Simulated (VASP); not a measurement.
# F2 in VASP: a series of runs

The runs below take F2 through single point, relaxation of the atoms, with PBEsol.

Program: VASP 6.6.1. These are calculated values, not measurements. Logs are shortened: lines on timing, memory, paths and dates and some standing lists are left out, and cuts for length are marked.

### 1 The cell of the first run

The cell holds a molecule in a box, 2 atoms: a = 12.000 Å, b = 12.300 Å, c = 12.600 Å, α = 90.00°, β = 90.00°, γ = 90.00°.

### 2 Single point, PBEsol

Input file INCAR:

```
ALGO = Normal
EDIFF = 1E-6
ENCUT = 520
GGA = PS
GGA_COMPAT = False
ISIF = 2
ISMEAR = -1
LASPH = True
LCHARG = True
LELF = True
LREAL = False
LVHAR = True
LWAVE = False
NBANDS = 14
NELM = 120
NELMDL = -8
PREC = Accurate
SIGMA = 0.01
```

Input file KPOINTS:

```
k-points
0
Gamma
  1 1 1
```

Input file POSCAR:

```
F
1.0
   12.0000000000      0.0000000000      0.0000000000
    0.0000000000     12.3000000000      0.0000000000
    0.0000000000      0.0000000000     12.6000000000
F
2
Direct
    0.5000000000      0.5000000000      0.4445403077
    0.5000000000      0.5000000000      0.5554596923
```

Potentials or basis: VASP PAW PBE potentials, release 64 (F).

On the command line:

```
$ cat potpaw_PBE.64/F/POTCAR > POTCAR
$ mpirun -np 1 vasp_gam > vasp.out
```

OUTCAR:

```text
EDIFF = 1E-6
   ENCUT = 520
   GGA = PS
   ISIF = 2
   ISMEAR = -1
   LASPH = True
   LREAL = False
   NELM = 120
   NELMDL = -8
   PREC = Accurate

 ion  position               nearest neighbor table
   1  0.500  0.500  0.445-   2 1.40
   2  0.500  0.500  0.555-   1 1.40

  LATTYP: Found a simple orthorhombic cell.
 ALAT       =    12.0000000000
 B/A-ratio  =     1.0250000000
 C/A-ratio  =     1.0500000000

  Lattice vectors:

 A1 = (  12.0000000000,   0.0000000000,   0.0000000000)
 A2 = (   0.0000000000,  12.3000000000,   0.0000000000)
 A3 = (   0.0000000000,   0.0000000000,  12.6000000000)

Analysis of symmetry for initial positions (statically):
=====================================================================
 Subroutine PRICEL returns:
 Original cell was already a primitive cell.

 Routine SETGRP: Setting up the symmetry group for a
 simple orthorhombic supercell.

 Subroutine GETGRP returns: Found  8 space group operations
 (whereof  8 operations were pure point group operations)
 out of a pool of  8 trial point group operations.

The static configuration has the point symmetry D_2h.

Analysis of symmetry for dynamics (positions and initial velocities):
=====================================================================
 Subroutine PRICEL returns:
 Original cell was already a primitive cell.

 Routine SETGRP: Setting up the symmetry group for a
 simple orthorhombic supercell.

 Subroutine GETGRP returns: Found  8 space group operations
 (whereof  8 operations were pure point group operations)
 out of a pool of  8 trial point group operations.

The dynamic configuration has the point symmetry D_2h.

 Subroutine INISYM returns: Found  8 space group operations
 (whereof  8 operations are pure point group operations),
 and found     1 'primitive' translations

----------------------------------------------------------------------------------------

                                     Primitive cell

  volume of cell :    1859.7600

  direct lattice vectors                    reciprocal lattice vectors
    12.000000000  0.000000000  0.000000000     0.083333333  0.000000000  0.000000000
     0.000000000 12.300000000  0.000000000     0.000000000  0.081300813  0.000000000
     0.000000000  0.000000000 12.600000000     0.000000000  0.000000000  0.079365079

  length of vectors
    12.000000000 12.300000000 12.600000000     0.083333333  0.081300813  0.079365079

[... 56 lines left out ...]
   EDIFF  = 0.1E-05   stopping-criterion for ELM
   LREAL  =      F    real-space projection
   EDIFFG = 0.1E-04   stopping-criterion for IOM
   NSW    =      0    number of steps for IOM
   IBRION =     -1    ionic relax: 0-MD 1-quasi-New 2-CG
   NFREE  =      0    steps in history (QN), initial steepest desc. (CG)
   ISIF   =      2    stress and relaxation
   ISYM   =      2    0-nonsym 1-usesym 2-fastsym
   POTIM  = 0.5000    time-step for ionic-motion
   TEBEG  =    0.0;   TEEND  =   0.0 temperature during run
   PSTRESS=    0.0 pullay stress
   NELECT =      14.0000    total number of electrons
   NUPDOWN=      -1.0000    fix difference up-down
   EMIN   =  10.00;   EMAX   =-10.00  energy-range for DOS
   EFERMI =   0.00;   METHOD = LEGACY
   ISMEAR =    -1;   SIGMA  =   0.01  broadening in eV -4-tet -1-fermi 0-gaus
   EFERMI_NEDOS =   21; number of points for ismear=-14 and -15
   IALGO  =     38    algorithm
   IMIX   =      4    mixing-type and parameters
     AMIX     =   0.40;   BMIX     =  1.00
     AMIX_MAG =   1.60;   BMIX_MAG =  1.00
  volume/ion in A,a.u.               =     929.88      6275.14
  Fermi-wavevector in a.u.,A,eV,Ry     =   0.320847  0.606314  1.400625  0.102943
  Thomas-Fermi vector in A             =   1.207823
   LORBIT       =      0    0 simple, 1 ext, 2 COOP (PROOUT), +10 PAW based schemes
   GGA     = PS    functional components
   LHFCALC =     F    Hartree Fock is set to
   AEXX    =    0.0000 exact exchange contribution
   IVDW    =     0    specifies the selected vdW correction
   LEPSILON=     F    determine dielectric tensor
   LRPA    =     F    only Hartree local field effects (RPA)
 non-spin polarized calculation
  energy-cutoff  :      520.00
  volume of cell :     1859.76
 maximum number of plane-waves:     25042
 NGX is ok and might be reduce to    90

 number of electron      13.9999997 magnetization

 Free energy of the ion-electron system (eV)
  ---------------------------------------------------
  ext. energy  EPLUGINS =         0.00000000
  ---------------------------------------------------
  free energy    TOTEN  =        -3.86397209 eV

  energy without entropy =       -3.86397209  energy(sigma->0) =       -3.86397209

 E-fermi :  -8.9692     XC(G=0):  -0.2954

 val. band max:       -9.2547311126   @ k =   0.0000   0.0000   0.0000
 cond. band min:      -5.5906720408   @ k =   0.0000   0.0000   0.0000
 fundamental gap:      3.6640590718
 Fermi energy:        -8.9692063265

 k-point     1 :       0.0000    0.0000    0.0000
  band No.  band energies     occupation
      1     -34.1055      2.00000
      2     -27.3754      2.00000
      3     -15.4331      2.00000
      4     -12.8171      2.00000
      5     -12.8171      2.00000
      6      -9.2548      2.00000
      7      -9.2547      2.00000
      8      -5.5907      0.00000
      9      -0.1987      0.00000
     10       0.6441      0.00000
     11       0.7882      0.00000
     12       0.8604      0.00000
     13       0.9034      0.00000
     14       0.9623      0.00000

------------------------ aborting loop because EDIFF is reached ----------------------------------------

  FORCE on cell =-STRESS in cart. coord.  units (eV):
  Direction    XX          YY          ZZ          XY          YZ          ZX
  --------------------------------------------------------------------------------------
  -------------------------------------------------------------------------------------
  Total       -0.1238112     -0.1249111      0.5457273     -0.0000000      0.0000000      0.0000000
  in kB       -0.1066629     -0.1076105      0.4701423     -0.0000000      0.0000000      0.0000000
  external PRESSURE =       0.0852896 kB  Pullay stress =       0.0000000 kB

 VOLUME and BASIS-vectors are now :
 -----------------------------------------------------------------------------
  energy-cutoff  :      520.00
  volume of cell :     1859.76
      direct lattice vectors                 reciprocal lattice vectors
    12.000000000  0.000000000  0.000000000     0.083333333  0.000000000  0.000000000
     0.000000000 12.300000000  0.000000000     0.000000000  0.081300813  0.000000000
     0.000000000  0.000000000 12.600000000     0.000000000  0.000000000  0.079365079

 POSITION                                       TOTAL-FORCE (eV/Angst)
 -----------------------------------------------------------------------------------
      6.00000      6.15000      5.60121         0.000000      0.000000     -0.459095
      6.00000      6.15000      6.99879         0.000000      0.000000      0.459095
 -----------------------------------------------------------------------------------
    total drift:                                0.000000      0.000000      0.000000

  FREE ENERGIE OF THE ION-ELECTRON SYSTEM (eV)
  ---------------------------------------------------
  free  energy   TOTEN  =        -3.8639720943 eV

  energy  without entropy=       -3.8639720943  energy(sigma->0) =       -3.86397209
```

OSZICAR:

```text
N       E                     dE             d eps       ncg     rms          rms(c)
DAV:   1     0.186365993634E+03    0.18637E+03   -0.31501E+03    36   0.548E+02
DAV:   2     0.679466247694E+02   -0.11842E+03   -0.11363E+03    56   0.101E+02
DAV:   3     0.117958005447E+01   -0.66767E+02   -0.66456E+02    40   0.107E+02
[... 14 lines left out ...]
DAV:  18    -0.386394982702E+01   -0.59136E-04   -0.17414E-06    28   0.731E-03    0.147E-03
DAV:  19    -0.386396308662E+01   -0.13260E-04   -0.38315E-07    48   0.334E-03    0.516E-04
DAV:  20    -0.386396907299E+01   -0.59864E-05   -0.10695E-07    48   0.142E-03    0.191E-04
DAV:  21    -0.386397167896E+01   -0.26060E-05   -0.54670E-08    28   0.107E-03    0.187E-04
DAV:  22    -0.386397209433E+01   -0.41537E-06   -0.28113E-09    32   0.487E-04
   1 F= -.38639721E+01 E0= -.38639721E+01  d E =-.469856E-12
```

stdout:

```text
POSCAR found type information on POSCAR F
 POSCAR found :  1 types and       2 ions
 scaLAPACK will be used
 -----------------------------------------------------------------------------
|                                                                             |
|                                                                             |
|     You enforced a specific xc type in the INCAR file but a different       |
|     I HOPE YOU KNOW WHAT YOU ARE DOING!                                     |
|                                                                             |
 -----------------------------------------------------------------------------

 LDA part: xc-table for (Slater+PW92), standard interpolation
 POSCAR, INCAR and KPOINTS ok, starting setup
 FFT: planning ... GRIDC
 FFT: planning ... GRID_SOFT
 FFT: planning ... GRID
 WAVECAR not read
 entering main loop
```

Wall time 3.4 min (1 thread of Intel Xeon 8481C, shared host); peak memory 1.3 GiB.

What came out:

- Free energy: -3.8640 eV
- Largest force: 0.459 eV/Å
- Gap between the frontier levels: 3.66 eV

Forces on the atoms (eV/Å):
```
F    0.000  0.000 -0.459
F    0.000  0.000  0.459
```

Caveat: the PAW data sets were made with another functional, which shifts forces and pressure a little.

### 3 Relaxation of the atoms, PBEsol

Input file INCAR:

```
PREC = Accurate
ENCUT = 520
EDIFF = 1E-7
ISMEAR = -1
SIGMA = 0.01
LREAL = False
LASPH = True
NELM = 120
ALGO = Normal
ISIF = 2
LWAVE = False
LCHARG = False
GGA = PS
IBRION = 2
NSW = 80
EDIFFG = -0.01
GGA_COMPAT = False
NELMIN = 4
NELMDL = -8
```

Input file KPOINTS:

```
regular mesh
0
Gamma
  1 1 1
```

Input file POSCAR:

```
F
1.0
   12.0000000000      0.0000000000      0.0000000000
    0.0000000000     12.3000000000      0.0000000000
    0.0000000000      0.0000000000     12.6000000000
F
2
Direct
    0.5000000000      0.5000000000      0.4436507937
    0.5000000000      0.5000000000      0.5563492063
```

Potentials or basis: VASP PAW PBE potentials, release 64 (F).

On the command line:

```
$ cat potpaw_PBE.64/F/POTCAR > POTCAR
$ mpirun -np 1 vasp_gam > vasp.out
```

Run time: 6.2 min. Hardware: 1 thread of Intel Xeon 8481C, shared host; peak memory 1.5 GiB.

It converged, with:

| Property | Result |
| --- | --- |
| Free energy | -3.8667 eV |
| Energy gained by relaxing | 1.0 meV/atom |
| Ionic steps | 3 |
| Gap between the frontier levels | 3.51 eV |

Step by step:
| step | energy change (eV) | largest force (eV/Å) | pressure (GPa) |
| --- | --- | --- | --- |
| 1 | 0.0000 | 0.3818 | -0.03 |
| 2 | 0.0116 | 1.0643 | 0.03 |
| 3 | -0.0020 | 0.0004 | -0.01 |

Final structure:
```
CELL_PARAMETERS angstrom
12.00000 0.00000 0.00000
0.00000 12.30000 0.00000
0.00000 0.00000 12.60000
ATOMIC_POSITIONS crystal
F 0.50000 0.50000 0.44407
F 0.50000 0.50000 0.55593
```

Levels at points of the mesh, in eV from the valence-band top:
```tsv
k point	band 3	band 4	band 5	band 6	band 7	band 8	band 9	band 10	band 11
(0.00, 0.00, 0.00)	-6.08	-3.45	-3.45	0.00	0.00	3.51	9.11	9.96	10.10
```

Caveat: the PAW data sets were made with another functional, which shifts forces and pressure a little.
